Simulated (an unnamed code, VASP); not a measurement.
Two plane-wave programs on C

The input INCAR:

```
  PREC = Accurate
  ENCUT = 1300
  EDIFF = 1E-6
  ISMEAR = 0
  SIGMA = 0.05
  LREAL = False
  LASPH = True
  NELM = 120
  ALGO = Normal
  ISIF = 2
  LWAVE = False
  LCHARG = False
  GGA = CA
  NBANDS = 26
  GGA_COMPAT = False
```

File KPOINTS:

```
Automatic mesh
0
Gamma
  12 12 4
```

The input POSCAR:

```
C
1.0
    2.4314921993      0.0000000000      0.0000000000
   -1.2157460996      2.1057340137      0.0000000000
    0.0000000000      0.0000000000      8.5978723127
C
8
Direct
    0.0000000000      0.0000000000      0.1002408971
    0.0000000000      0.0000000000      0.6002408971
    0.0000000000      0.0000000000      0.3997591029
    0.0000000000      0.0000000000      0.8997591029
    0.3333333333      0.6666666667      0.1498652280
    0.6666666667      0.3333333333      0.6498652280
    0.3333333333      0.6666666667      0.3501347720
    0.6666666667      0.3333333333      0.8501347720
```

Input for the unnamed code:

```yaml
crystal:
  lattice:
    - [2.4314921993, 0.0, 0.0]
    - [-1.2157460996, 2.1057340137, 0.0]
    - [0.0, 0.0, 8.5978723127]
  atoms:
    - { symbol: C, position: [0.0, 0.0, 0.1002408971] }
    - { symbol: C, position: [0.0, 0.0, 0.6002408971] }
    - { symbol: C, position: [0.0, 0.0, 0.3997591029] }
    - { symbol: C, position: [0.0, 0.0, 0.8997591029] }
    - { symbol: C, position: [0.3333333333, 0.6666666667, 0.149865228] }
    - { symbol: C, position: [0.6666666667, 0.3333333333, 0.649865228] }
    - { symbol: C, position: [0.3333333333, 0.6666666667, 0.350134772] }
    - { symbol: C, position: [0.6666666667, 0.3333333333, 0.850134772] }
basis:
  ecutwfc: 520.0
kpoints:
  mp_grid: { grid: [12, 12, 4] }
hamiltonian:
  xc: lda
  pseudopotentials: { kind: paw, paw: { folder: soft_1 } }
scf:
  occupations: { method: gaussian, width: 0.05 }
output:
  forces: true
  stress: true
  eigenvalues: true
```

Change from the starting cell: mode 21 frozen in at +0.060 Å, strain +e along z and -e/2 along x and y +0.0467.

Alike in both runs: task single point; functional LDA; k mesh 12 × 12 × 4; occupations gaussian, width 0.05 eV; no spin polarisation.

```csv
,VASP,unnamed code
version,VASP 6.6.1,unnamed code
potentials or method,"VASP PAW LDA potentials, release 64 (C_h)","scalar-relativistic, plane waves, PAW"
plane-wave cutoff (eV),1300,520
valence electrons in the cell,32,32
```

The unnamed code gave:

- gap on the k mesh at the Fermi level (eV): 0.44
- least direct gap on the mesh (eV): 0.44
- pressure (GPa): 14.0
- traceless stress, the component that is largest in VASP (GPa): -45.61
- rms of the force components (eV/Å): 1.521

What did VASP give for the same quantities?

gap on the k mesh at the Fermi level (eV): 0.45; least direct gap on the mesh (eV): 0.45; pressure (GPa): 15.0; traceless stress, the component that is largest in VASP (GPa): -46.02; rms of the force components (eV/Å): 1.533.

The unnamed code warns that its potentials were made for another functional, while VASP's fit it. LDA's correlation is that of Perdew and Zunger in VASP and of Perdew and Wang (1992) in the unnamed code. Atom by atom the forces differ by 0.011 eV/Å (rms over components).

Cost of the runs:

|  | unnamed code | VASP |
| --- | --- | --- |
| wall time | 4.4 s | not given |
| run on | 2 threads | 1 core |
| processor | Arm Neoverse N1 | Intel Xeon Platinum 8124M (Skylake/Cascade Lake) |
| launch command | `dft run input.yaml --threads 2 --pin off --max-ram 4096MiB --backend cpu --events-out ev --progress --plain --runs-dir out` | `mpirun -np 1 vasp_std > vasp.out` |

Each run was timed once on a shared host, so it is rough. A run may also have computed things that aren't shown. The unnamed code was a development build.
